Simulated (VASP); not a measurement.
# WSe2 in VASP: single point with PBEsol+D3(BJ)

Aim: the single point of WSe2 with PBEsol+D3(BJ).

Program: VASP 6.6.1. These are calculated values, not measurements. Logs are shortened: lines on timing, memory, paths and dates and some standing lists are left out, and cuts for length are marked.

## Step 1: The cell of the first run

The cell holds a slab with vacuum, 3 atoms: a = 3.181 Å, b = 3.181 Å, c = 24.760 Å, α = 90.00°, β = 90.00°, γ = 120.00°.

## Step 2: Single point, PBEsol+D3(BJ)

File INCAR:

```
SYSTEM = WSe2
PREC = Accurate
ENCUT = 400
EDIFF = 1E-6
ISMEAR = 0
SIGMA = 0.04
LREAL = .False.
LASPH = .True.
NELM = 120
ALGO = Normal
ISIF = 2
LWAVE = .False.
LCHARG = .False.
LDIPOL = .True.
IDIPOL = 3
DIPOL = 0.5 0.5 0.377
GGA = PS
IVDW = 12
NBANDS = 20
GGA_COMPAT = .False.
NELMDL = -8
```

File KPOINTS:

```
regular mesh
0
Gamma
  12 12 1
  0 0 0
```

File POSCAR:

```
WSe2
1.0
    3.1812229982      0.0000000000      0.0000000000
   -1.5906114991      2.7550199315      0.0000000000
    0.0000000000      0.0000000000     24.7600000000
Se W
2 1
Direct
    0.6666666667      0.3333333333      0.3084582491
    0.6666666667      0.3333333333      0.4458814564
    0.3333333333      0.6666666667      0.3772777119
```

Potentials or basis: VASP PAW PBE potentials, release 64 (Se, W_sv).

Run with:

```
$ cat potpaw_PBE.64/Se/POTCAR potpaw_PBE.64/W_sv/POTCAR > POTCAR
$ mpirun -np 1 vasp_std > vasp.out
```

OUTCAR:

```text
SYSTEM = WSe2
   PREC = Accurate
   ENCUT = 400
   EDIFF = 1E-6
   ISMEAR = 0
   LREAL = .False.
   LASPH = .True.
   NELM = 120
   ISIF = 2
   GGA = PS
   IVDW = 12
   NELMDL = -8
 IVDW          = 12

 ion  position               nearest neighbor table
   1  0.667  0.333  0.308-   3 2.51   3 2.51   3 2.51
   2  0.667  0.333  0.446-   3 2.50   3 2.50   3 2.50
   3  0.333  0.667  0.377-   2 2.50   2 2.50   2 2.50   1 2.51   1 2.51   1 2.51

  LATTYP: Found a hexagonal cell.
 ALAT       =     3.1812229982
 C/A-ratio  =     7.7831701877

  Lattice vectors:

 A1 = (   3.1812229982,   0.0000000000,   0.0000000000)
 A2 = (  -1.5906114991,   2.7550199315,   0.0000000000)
 A3 = (   0.0000000000,   0.0000000000,  24.7600000000)

Analysis of symmetry for initial positions (statically):
=====================================================================
 Subroutine PRICEL returns:
 Original cell was already a primitive cell.

 Routine SETGRP: Setting up the symmetry group for a
 hexagonal supercell.

 Subroutine GETGRP returns: Found  6 space group operations
 (whereof  6 operations were pure point group operations)
 out of a pool of 24 trial point group operations.

The static configuration has the point symmetry C_3v.

Analysis of symmetry for dynamics (positions and initial velocities):
=====================================================================
 Subroutine PRICEL returns:
 Original cell was already a primitive cell.

 Routine SETGRP: Setting up the symmetry group for a
 hexagonal supercell.

 Subroutine GETGRP returns: Found  6 space group operations
 (whereof  6 operations were pure point group operations)
 out of a pool of 24 trial point group operations.

The dynamic configuration has the point symmetry C_3v.

 Subroutine INISYM returns: Found  6 space group operations
 (whereof  6 operations are pure point group operations),
 and found     1 'primitive' translations

----------------------------------------------------------------------------------------

                                     Primitive cell

  volume of cell :     217.0049

  direct lattice vectors                    reciprocal lattice vectors
     3.181222998  0.000000000  0.000000000     0.314344515  0.181486890  0.000000000
    -1.590611499  2.755019932  0.000000000     0.000000000  0.362973781  0.000000000
     0.000000000  0.000000000 24.760000000     0.000000000  0.000000000  0.040387722

  length of vectors
     3.181222998  3.181222998 24.760000000     0.362973781  0.362973781  0.040387722

  position of ions in fractional coordinates (direct lattice)
     0.666666667  0.333333333  0.308458249
     0.666666667  0.333333333  0.445881456
     0.333333333  0.666666667  0.377277712

  ion indices of the primitive-cell ions
   primitive index   ion index
                 1           1
                 2           2
                 3           3

----------------------------------------------------------------------------------------

 KPOINTS: regular mesh

Automatic generation of k-mesh.
 Grid dimensions read from file:
 generate k-points for:   12   12    1

 Generating k-lattice:

  Cartesian coordinates                     Fractional coordinates (reciprocal lattice)
     0.026195376  0.015123908  0.000000000     0.083333333 -0.000000000  0.000000000
     0.000000000  0.030247815  0.000000000     0.000000000  0.083333333  0.000000000
     0.000000000  0.000000000  0.040387722     0.000000000  0.000000000  1.000000000

  Length of vectors
     0.030247815  0.030247815  0.040387722

  Shift w.r.t. Gamma in fractional coordinates (k-lattice)
     0.000000000  0.000000000  0.000000000

 Subroutine IBZKPT returns following result:
 ===========================================

 Found     19 irreducible k-points:

 Following reciprocal coordinates:
            Coordinates               Weight
  0.000000  0.000000  0.000000      1.000000
  0.083333  0.000000  0.000000      6.000000
  0.166667  0.000000  0.000000      6.000000
  0.250000  0.000000  0.000000      6.000000
  0.333333  0.000000  0.000000      6.000000
  0.416667  0.000000  0.000000      6.000000
[... 11 lines left out ...]
  0.333333  0.250000  0.000000     12.000000
  0.333333  0.333333  0.000000      2.000000
   k-points           NKPTS =     19   k-points in BZ     NKDIM =     19   number of bands    NBANDS=     20
   number of dos      NEDOS =    301   number of ions     NIONS =      3
   total plane-waves  NPLWV =  93312
   dimension x,y,z NGX =    24 NGY =   24 NGZ =  162
   dimension x,y,z NGXF=    48 NGYF=   48 NGZF=  324
   ions per type =               2   1
   NGX,Y,Z   is equivalent  to a cutoff of  12.54, 12.54, 10.88 a.u.
   NGXF,Y,Z  is equivalent  to a cutoff of  25.08, 25.08, 21.75 a.u.
 SYSTEM =  WSe2
   PREC   = accura    normal or accurate (medium, high low for compatibility)
   ISTART =      0    job   : 0-new  1-cont  2-samecut
   ICHARG =      2    charge: 1-file 2-atom 10-const
   ISPIN  =      1    spin polarized calculation?
   LNONCOLLINEAR =      F non collinear calculations
   LSORBIT =      F    spin-orbit coupling
   LASPH  =      T    aspherical Exc in radial PAW
   ENCUT  =  400.0 eV  29.40 Ry    5.42 a.u.   5.19  5.19 40.38*2*pi/ulx,y,z
   NELM   =    120;   NELMIN=  2; NELMDL= -8     # of ELM steps
   EDIFF  = 0.1E-05   stopping-criterion for ELM
   LREAL  =      F    real-space projection
   EDIFFG = 0.1E-04   stopping-criterion for IOM
   NSW    =      0    number of steps for IOM
   IBRION =     -1    ionic relax: 0-MD 1-quasi-New 2-CG
   NFREE  =      0    steps in history (QN), initial steepest desc. (CG)
   ISIF   =      2    stress and relaxation
   ISYM   =      2    0-nonsym 1-usesym 2-fastsym
   POTIM  = 0.5000    time-step for ionic-motion
   TEBEG  =    0.0;   TEEND  =   0.0 temperature during run
   PSTRESS=    0.0 pullay stress
   NELECT =      26.0000    total number of electrons
   NUPDOWN=      -1.0000    fix difference up-down
   EMIN   =  10.00;   EMAX   =-10.00  energy-range for DOS
   EFERMI =   0.00;   METHOD = LEGACY
   ISMEAR =     0;   SIGMA  =   0.04  broadening in eV -4-tet -1-fermi 0-gaus
   EFERMI_NEDOS =   21; number of points for ismear=-14 and -15
   IALGO  =     38    algorithm
   IMIX   =      4    mixing-type and parameters
     AMIX     =   0.40;   BMIX     =  1.00
     AMIX_MAG =   1.60;   BMIX_MAG =  1.00
  volume/ion in A,a.u.               =      72.33       488.14
  Fermi-wavevector in a.u.,A,eV,Ry     =   0.807067  1.525135  8.862246  0.651357
  Thomas-Fermi vector in A             =   1.915617
   LORBIT       =      0    0 simple, 1 ext, 2 COOP (PROOUT), +10 PAW based schemes
   GGA     = PS    functional components
   LHFCALC =     F    Hartree Fock is set to
   AEXX    =    0.0000 exact exchange contribution
   IVDW    =    12    specifies the selected vdW correction
   LEPSILON=     F    determine dielectric tensor
   LRPA    =     F    only Hartree local field effects (RPA)
 non-spin polarized calculation
 Gauss-broadening in eV      SIGMA  =   0.04
  energy-cutoff  :      400.00
  volume of cell :      217.00
 maximum number of plane-waves:      3973
 NGX is ok and might be reduce to    24
   NGX = 11   NGY = 11   NGZ = 81

 dipolmoment           0.000000      0.000000     -0.000000 electrons x Angstroem

 number of electron      26.0000000 magnetization

 dipolmoment           0.000000      0.000000      0.000240 electrons x Angstroem

 Free energy of the ion-electron system (eV)
  ---------------------------------------------------
  ext. energy  EPLUGINS =         0.00000000
  ---------------------------------------------------
  free energy    TOTEN  =       -23.15880969 eV

  energy without entropy =      -23.15880969  energy(sigma->0) =      -23.15880969

 E-fermi :  -1.7824     XC(G=0):  -3.3731

 val. band max:       -2.0061542460   @ k =   0.3333   0.3333   0.0000
 cond. band min:      -0.4548509630   @ k =   0.1667   0.1667   0.0000
 fundamental gap:      1.5513032830
 Fermi energy:        -1.7823629509

 k-point     1 :       0.0000    0.0000    0.0000
  band No.  band energies     occupation
      1     -75.8333      2.00000
      2     -40.1707      2.00000
      3     -39.9188      2.00000
      4     -39.9188      2.00000
      5     -17.1960      2.00000
      6     -15.9139      2.00000
[... 12 lines left out ...]
     19       2.7259      0.00000
     20       3.1718      0.00000

 k-point     2 :       0.0833    0.0000    0.0000
  band No.  band energies     occupation
      1     -75.8322      2.00000
      2     -40.1663      2.00000
      3     -39.9418      2.00000
      4     -39.9241      2.00000
      5     -17.0755      2.00000
      6     -15.8497      2.00000
[... 12 lines left out ...]
     19       2.8770      0.00000
     20       3.3512      0.00000

 k-point     3 :       0.1667    0.0000    0.0000
  band No.  band energies     occupation
      1     -75.8291      2.00000
      2     -40.1543      2.00000
      3     -40.0039      2.00000
      4     -39.9386      2.00000
      5     -16.7284      2.00000
      6     -15.6649      2.00000
[... 12 lines left out ...]
     19       3.3033      0.00000
     20       3.7748      0.00000

 k-point     4 :       0.2500    0.0000    0.0000
  band No.  band energies     occupation
      1     -75.8248      2.00000
      2     -40.1378      2.00000
      3     -40.0878      2.00000
      4     -39.9583      2.00000
      5     -16.2003      2.00000
      6     -15.3862      2.00000
[... 314 lines left out ...]
 k-point    18 :       0.3333    0.2500    0.0000
  band No.  band energies     occupation
      1     -75.8147      2.00000
      2     -40.1942      2.00000
      3     -40.0987      2.00000
      4     -40.0947      2.00000
      5     -14.5383      2.00000
      6     -14.5196      2.00000
[... 12 lines left out ...]
     19       5.3695      0.00000
     20       6.5226      0.00000

 k-point    19 :       0.3333    0.3333    0.0000
  band No.  band energies     occupation
      1     -75.8141      2.00000
      2     -40.1669      2.00000
      3     -40.1360      2.00000
      4     -40.0965      2.00000
      5     -14.4584      2.00000
      6     -14.4206      2.00000
[... 12 lines left out ...]
     19       4.8336      0.00000
     20       6.7284      0.00000

------------------------ aborting loop because EDIFF is reached ----------------------------------------

 vacuum level on the upper side and lower side of the slab       (xc-potential included)        -0.005        -0.009

 Edisp (eV)   -0.90728

 E8    (eV) :    -0.6327

  FORCE on cell =-STRESS in cart. coord.  units (eV):
  Direction    XX          YY          ZZ          XY          YZ          ZX
  --------------------------------------------------------------------------------------
  -------------------------------------------------------------------------------------
  Total       1.91523     1.91523     0.37711     0.00000     0.00000     0.00000
  in kB      14.14038    14.14038     2.78428     0.00000     0.00000     0.00000
  external pressure =       10.36 kB  Pullay stress =        0.00 kB

 VOLUME and BASIS-vectors are now :
 -----------------------------------------------------------------------------
  energy-cutoff  :      400.00
  volume of cell :      217.00
      direct lattice vectors                 reciprocal lattice vectors
     3.181222998  0.000000000  0.000000000     0.314344515  0.181486890  0.000000000
    -1.590611499  2.755019932  0.000000000     0.000000000  0.362973781  0.000000000
     0.000000000  0.000000000 24.760000000     0.000000000  0.000000000  0.040387722

 POSITION                                       TOTAL-FORCE (eV/Angst)
 -----------------------------------------------------------------------------------
      1.59061      0.91834      7.63743         0.000000      0.000000     -0.077864
      1.59061      0.91834     11.04002         0.000000      0.000000      0.162670
     -0.00000      1.83668      9.34140        -0.000000      0.000000     -0.084806
 -----------------------------------------------------------------------------------
    total drift:                                0.000000     -0.000000      0.000046

  FREE ENERGIE OF THE ION-ELECTRON SYSTEM (eV)
  ---------------------------------------------------
  free  energy   TOTEN  =       -24.0660858360 eV

  energy  without entropy=      -24.0660858360  energy(sigma->0) =      -24.06608584

 vacuum level on the upper side and lower side of the slab         3.037         3.033
```

Wall time 3 min (1 thread of Intel Xeon 8259CL, shared host); peak memory 0.32 GiB.

What came out:

```yaml
Free_energy: -24.0661 eV
Largest_force: 0.163 eV/Å
Band_gap_on_the_k_mesh: 1.55 eV (least direct gap 2.08 eV)
Dispersion_energy_per_atom: -0.302 eV
```

Forces on the atoms (eV/Å):
```
Se   0.000  0.000 -0.078
Se   0.000  0.000  0.163
W    0.000  0.000 -0.085
```

Caveat: the PAW data sets were made with another functional, which shifts forces and pressure a little; spin-orbit coupling is left out, which moves the levels of the heavy elements.
